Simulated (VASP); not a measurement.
# Hf5Cl2 (F-43m) in VASP: single point with PBE

Aim: the single point of Hf5Cl2 with PBE.

Everything below comes from runs of VASP 6.6.1. Logs are shortened: lines on timing, memory, paths and dates and some standing lists are left out, and cuts for length are marked.

### Step 1. The cell of the first run

It takes space group F-43m (No. 216, cubic). The conventional cell has a = 9.927 Å, b = 9.927 Å, c = 9.927 Å, α = 90.00°, β = 90.00°, γ = 90.00°. Hf (site symmetry 3m) has 4 Hf at 2.53 to 2.88 Å within 3.3 Å. Hf (site symmetry -43m) has 4 Hf at 2.53 Å within 3.3 Å. Cl (site symmetry -43m) has 18 Hf at 4.07 to 4.96 Å and 4 Cl at 4.30 Å within 5.3 Å. Within 5.5 Å of Cl (site symmetry -43m) lie 16 Hf at 4.20 to 4.30 Å and 4 Cl at 4.30 Å.

The cell was generated, and may not be a known phase.

### Step 2. Single point, PBE

Input file INCAR:

```
SYSTEM = Hf5Cl2
PREC     = Accurate       ! precision mode
ENCUT    = 500            ! plane-wave cutoff, eV
EDIFF    = 1E-6           ! SCF threshold, eV
ISMEAR   = 0              ! smearing method
SIGMA    = 0.2            ! smearing width, eV
LREAL    = .FALSE.        ! projectors in reciprocal space
LASPH    = .TRUE.         ! aspherical terms in the spheres
NELM     = 120            ! most SCF steps
ALGO     = Normal         ! electronic algorithm
ISIF     = 2              ! what is computed and relaxed
LWAVE    = .FALSE.        ! write WAVECAR
LCHARG   = .FALSE.        ! write CHGCAR
GGA      = PE             ! functional
NBANDS   = 41             ! bands
GGA_COMPAT= .FALSE.
```

Input file KPOINTS:

```
Automatic mesh
0
G
  3 3 3
  0 0 0
```

Input file POSCAR:

```
Hf5Cl2
1.0
    0.0000000000      4.9634377624      4.9634377624
    4.9634377624      0.0000000000      4.9634377624
    4.9634377624      4.9634377624      0.0000000000
Hf Cl
5 2
Direct
    0.3973791407      0.3973791407      0.3973791407
    0.3973791407      0.3973791407      0.8078625780
    0.3973791407      0.8078625780      0.3973791407
    0.8078625780      0.3973791407      0.3973791407
    0.2500000000      0.2500000000      0.2500000000
    0.7500000000      0.7500000000      0.7500000000
    0.0000000000      0.0000000000      0.0000000000
```

Potentials or basis: VASP PAW PBE potentials, release 64 (Hf_pv, Cl).

Run with:

```console
> cat potpaw_PBE.64/Hf_pv/POTCAR potpaw_PBE.64/Cl/POTCAR > POTCAR
> mpirun -np 1 vasp_std > vasp.out
```

OUTCAR:

```text
SYSTEM = Hf5Cl2
   PREC = Accurate
   ENCUT = 500
   EDIFF = 1E-6
   ISMEAR = 0
   LREAL = .FALSE.
   LASPH = .TRUE.
   NELM = 120
   ISIF = 2
   GGA = PE

 ion  position               nearest neighbor table
   1  0.397  0.397  0.397-   5 2.53   3 2.88   4 2.88   2 2.88
   2  0.397  0.397  0.808-   5 2.53   3 2.88   4 2.88   1 2.88
   3  0.397  0.808  0.397-   5 2.53   2 2.88   4 2.88   1 2.88
   4  0.808  0.397  0.397-   5 2.53   2 2.88   3 2.88   1 2.88
   5  0.250  0.250  0.250-   2 2.53   3 2.53   4 2.53   1 2.53
   6  0.750  0.750  0.750-
   7  0.000  0.000  0.000-

  LATTYP: Found a face centered cubic cell.
 ALAT       =     9.9268755248

  Lattice vectors:

 A1 = (   0.0000000000,   4.9634377624,   4.9634377624)
 A2 = (   4.9634377624,   0.0000000000,   4.9634377624)
 A3 = (   4.9634377624,   4.9634377624,   0.0000000000)

Analysis of symmetry for initial positions (statically):
=====================================================================
 Subroutine PRICEL returns:
 Original cell was already a primitive cell.

 Routine SETGRP: Setting up the symmetry group for a
 face centered cubic supercell.

 Subroutine GETGRP returns: Found 24 space group operations
 (whereof 24 operations were pure point group operations)
 out of a pool of 48 trial point group operations.

The static configuration has the point symmetry T_d .

Analysis of symmetry for dynamics (positions and initial velocities):
=====================================================================
 Subroutine PRICEL returns:
 Original cell was already a primitive cell.

 Routine SETGRP: Setting up the symmetry group for a
 face centered cubic supercell.

 Subroutine GETGRP returns: Found 24 space group operations
 (whereof 24 operations were pure point group operations)
 out of a pool of 48 trial point group operations.

The dynamic configuration has the point symmetry T_d .

 Subroutine INISYM returns: Found 24 space group operations
 (whereof 24 operations are pure point group operations),
 and found     1 'primitive' translations

----------------------------------------------------------------------------------------

                                     Primitive cell

  volume of cell :     244.5557

  direct lattice vectors                    reciprocal lattice vectors
     0.000000000  4.963437762  4.963437762    -0.100736631  0.100736631  0.100736631
     4.963437762  0.000000000  4.963437762     0.100736631 -0.100736631  0.100736631
     4.963437762  4.963437762  0.000000000     0.100736631  0.100736631 -0.100736631

  length of vectors
     7.019361000  7.019361000  7.019361000     0.174480964  0.174480964  0.174480964

  position of ions in fractional coordinates (direct lattice)
     0.397379141  0.397379141  0.397379141
     0.397379141  0.397379141  0.807862578
     0.397379141  0.807862578  0.397379141
     0.807862578  0.397379141  0.397379141
     0.250000000  0.250000000  0.250000000
     0.750000000  0.750000000  0.750000000
     0.000000000  0.000000000  0.000000000

  ion indices of the primitive-cell ions
   primitive index   ion index
                 1           1
                 2           2
                 3           3
                 4           4
                 5           5
                 6           6
                 7           7

----------------------------------------------------------------------------------------

 KPOINTS: Automatic mesh

Automatic generation of k-mesh.
 Grid dimensions read from file:
 generate k-points for:    3    3    3

 Generating k-lattice:

  Cartesian coordinates                     Fractional coordinates (reciprocal lattice)
    -0.033578877  0.033578877  0.033578877     0.333333333  0.000000000  0.000000000
     0.033578877 -0.033578877  0.033578877     0.000000000  0.333333333  0.000000000
     0.033578877  0.033578877 -0.033578877     0.000000000  0.000000000  0.333333333

  Length of vectors
     0.058160321  0.058160321  0.058160321

  Shift w.r.t. Gamma in fractional coordinates (k-lattice)
     0.000000000  0.000000000  0.000000000

 Subroutine IBZKPT returns following result:
 ===========================================

 Found      4 irreducible k-points:

 Following reciprocal coordinates:
            Coordinates               Weight
  0.000000  0.000000  0.000000      1.000000
  0.333333  0.000000  0.000000      8.000000
  0.333333  0.333333  0.000000      6.000000
 -0.333333  0.333333  0.000000     12.000000
   k-points           NKPTS =      4   k-points in BZ     NKDIM =      4   number of bands    NBANDS=     41
   number of dos      NEDOS =    301   number of ions     NIONS =      7
   total plane-waves  NPLWV = 157464
   dimension x,y,z NGX =    54 NGY =   54 NGZ =   54
   dimension x,y,z NGXF=   108 NGYF=  108 NGZF=  108
   ions per type =               5   2
   NGX,Y,Z   is equivalent  to a cutoff of  12.79, 12.79, 12.79 a.u.
   NGXF,Y,Z  is equivalent  to a cutoff of  25.58, 25.58, 25.58 a.u.
 SYSTEM =  Hf5Cl2
   PREC   = accura    normal or accurate (medium, high low for compatibility)
   ISTART =      0    job   : 0-new  1-cont  2-samecut
   ICHARG =      2    charge: 1-file 2-atom 10-const
   ISPIN  =      1    spin polarized calculation?
   LNONCOLLINEAR =      F non collinear calculations
   LSORBIT =      F    spin-orbit coupling
   LASPH  =      T    aspherical Exc in radial PAW
   ENCUT  =  500.0 eV  36.75 Ry    6.06 a.u.  12.80 12.80 12.80*2*pi/ulx,y,z
   NELM   =    120;   NELMIN=  2; NELMDL= -5     # of ELM steps
   EDIFF  = 0.1E-05   stopping-criterion for ELM
   LREAL  =      F    real-space projection
   EDIFFG = 0.1E-04   stopping-criterion for IOM
   NSW    =      0    number of steps for IOM
   IBRION =     -1    ionic relax: 0-MD 1-quasi-New 2-CG
   NFREE  =      0    steps in history (QN), initial steepest desc. (CG)
   ISIF   =      2    stress and relaxation
   ISYM   =      2    0-nonsym 1-usesym 2-fastsym
   POTIM  = 0.5000    time-step for ionic-motion
   TEBEG  =    0.0;   TEEND  =   0.0 temperature during run
   PSTRESS=    0.0 pullay stress
   NELECT =      64.0000    total number of electrons
   NUPDOWN=      -1.0000    fix difference up-down
   EMIN   =  10.00;   EMAX   =-10.00  energy-range for DOS
   EFERMI =   0.00;   METHOD = LEGACY
   ISMEAR =     0;   SIGMA  =   0.20  broadening in eV -4-tet -1-fermi 0-gaus
   EFERMI_NEDOS =   21; number of points for ismear=-14 and -15
   IALGO  =     38    algorithm
   IMIX   =      4    mixing-type and parameters
     AMIX     =   0.40;   BMIX     =  1.00
     AMIX_MAG =   1.60;   BMIX_MAG =  1.00
  volume/ion in A,a.u.               =      34.94       235.76
  Fermi-wavevector in a.u.,A,eV,Ry     =   1.047150  1.978827 14.919104  1.096523
  Thomas-Fermi vector in A             =   2.182018
   LORBIT       =      0    0 simple, 1 ext, 2 COOP (PROOUT), +10 PAW based schemes
   GGA     = PE    functional components
   LHFCALC =     F    Hartree Fock is set to
   AEXX    =    0.0000 exact exchange contribution
   IVDW    =     0    specifies the selected vdW correction
   LEPSILON=     F    determine dielectric tensor
   LRPA    =     F    only Hartree local field effects (RPA)
 non-spin polarized calculation
 Gauss-broadening in eV      SIGMA  =   0.20
  energy-cutoff  :      500.00
  volume of cell :      244.56
 maximum number of plane-waves:      6253
 NGX is ok and might be reduce to    54

 number of electron      64.0000007 magnetization

 Free energy of the ion-electron system (eV)
  ---------------------------------------------------
  ext. energy  EPLUGINS =         0.00000000
  ---------------------------------------------------
  free energy    TOTEN  =       -40.98606332 eV

  energy without entropy =      -40.76653729  energy(sigma->0) =      -40.87630030

 E-fermi :   1.0739     XC(G=0):  -8.3976

 val. band max:        1.0678711513   @ k =  -0.3333   0.3333   0.0000
 cond. band min:       1.0801991470   @ k =   0.3333   0.0000   0.0000
 fundamental gap:      0.0123279957
 Fermi energy:         1.0739389327

 k-point     1 :       0.0000    0.0000    0.0000
  band No.  band energies     occupation
      1     -30.4478      2.00000
      2     -30.4478      2.00000
      3     -30.4478      2.00000
      4     -30.3862      2.00000
      5     -30.2599      2.00000
      6     -30.2599      2.00000
[... 33 lines left out ...]
     40       3.2784      0.00000
     41       3.2784      0.00000

 k-point     2 :       0.3333    0.0000    0.0000
  band No.  band energies     occupation
      1     -30.6121      2.00000
      2     -30.4162      2.00000
      3     -30.4162      2.00000
      4     -30.3145      2.00000
      5     -30.2592      2.00000
      6     -30.2592      2.00000
[... 33 lines left out ...]
     40       3.1576      0.00000
     41       3.1577      0.00000

 k-point     3 :       0.3333    0.3333    0.0000
  band No.  band energies     occupation
      1     -30.6558      2.00000
      2     -30.3831      2.00000
      3     -30.3831      2.00000
      4     -30.3147      2.00000
      5     -30.2612      2.00000
      6     -30.2548      2.00000
[... 33 lines left out ...]
     40       2.8748      0.00000
     41       2.8748      0.00000

 k-point     4 :      -0.3333    0.3333    0.0000
  band No.  band energies     occupation
      1     -30.6828      2.00000
      2     -30.3787      2.00000
      3     -30.3592      2.00000
      4     -30.3057      2.00000
      5     -30.2656      2.00000
      6     -30.2593      2.00000
[... 33 lines left out ...]
     40       2.8109      0.00000
     41       2.9439      0.00000

------------------------ aborting loop because EDIFF is reached ----------------------------------------

  FORCE on cell =-STRESS in cart. coord.  units (eV):
  Direction    XX          YY          ZZ          XY          YZ          ZX
  --------------------------------------------------------------------------------------
  -------------------------------------------------------------------------------------
  Total       -0.0132965     -0.0132965     -0.0132965      0.0000000     -0.0000000      0.0000000
  in kB       -0.0871107     -0.0871107     -0.0871107      0.0000000     -0.0000000      0.0000000
  external PRESSURE =      -0.0871107 kB  Pullay stress =       0.0000000 kB

 VOLUME and BASIS-vectors are now :
 -----------------------------------------------------------------------------
  energy-cutoff  :      500.00
  volume of cell :      244.56
      direct lattice vectors                 reciprocal lattice vectors
     0.000000000  4.963437762  4.963437762    -0.100736631  0.100736631  0.100736631
     4.963437762  0.000000000  4.963437762     0.100736631 -0.100736631  0.100736631
     4.963437762  4.963437762  0.000000000     0.100736631  0.100736631 -0.100736631

 POSITION                                       TOTAL-FORCE (eV/Angst)
 -----------------------------------------------------------------------------------
      3.94473      3.94473      3.94473         0.022012      0.022012      0.022012
      5.98214      5.98214      3.94473        -0.022012     -0.022012      0.022012
      5.98214      3.94473      5.98214        -0.022012      0.022012     -0.022012
      3.94473      5.98214      5.98214         0.022012     -0.022012     -0.022012
      2.48172      2.48172      2.48172        -0.000000     -0.000000     -0.000000
      7.44516      7.44516      7.44516        -0.000000     -0.000000     -0.000000
      0.00000      0.00000      0.00000        -0.000000     -0.000000     -0.000000
 -----------------------------------------------------------------------------------
    total drift:                               -0.000000     -0.000000     -0.000000

  FREE ENERGIE OF THE ION-ELECTRON SYSTEM (eV)
  ---------------------------------------------------
  free  energy   TOTEN  =       -40.9860633158 eV

  energy  without entropy=      -40.7665372910  energy(sigma->0) =      -40.87630030
```

Wall time 85 s (1 thread of Intel Xeon 8481C, shared host); peak memory 0.38 GiB.

What came out:

```yaml
Free_energy: -40.9861 eV
Pressure: 0.0 GPa
Largest_force: 0.038 eV/Å
Band_gap_on_the_k_mesh: zero (bands 32 and 33 overlap by 0.15 eV)
```

Forces in eV/Å, atoms in the order of the input:
```
Hf   0.022  0.022  0.022
Hf  -0.022 -0.022  0.022
Hf  -0.022  0.022 -0.022
Hf   0.022 -0.022 -0.022
Hf   0.000  0.000  0.000
Cl   0.000  0.000  0.000
Cl   0.000  0.000  0.000
```

Levels at points of the mesh, in eV from the Fermi level:
| k point | band 27 | band 28 | band 29 | band 30 | band 31 | band 32 | band 33 | band 34 | band 35 | band 36 |
| --- | --- | --- | --- | --- | --- | --- | --- | --- | --- | --- |
| (0.00, 0.00, 0.00) | -1.58 | -1.38 | -1.38 | -1.16 | 0.02 | 0.02 | 0.02 | 0.86 | 0.86 | 0.86 |

Caveat: the k points lie up to 0.37 Å⁻¹ apart; spin-orbit coupling is left out, which moves the levels of the heavy elements.
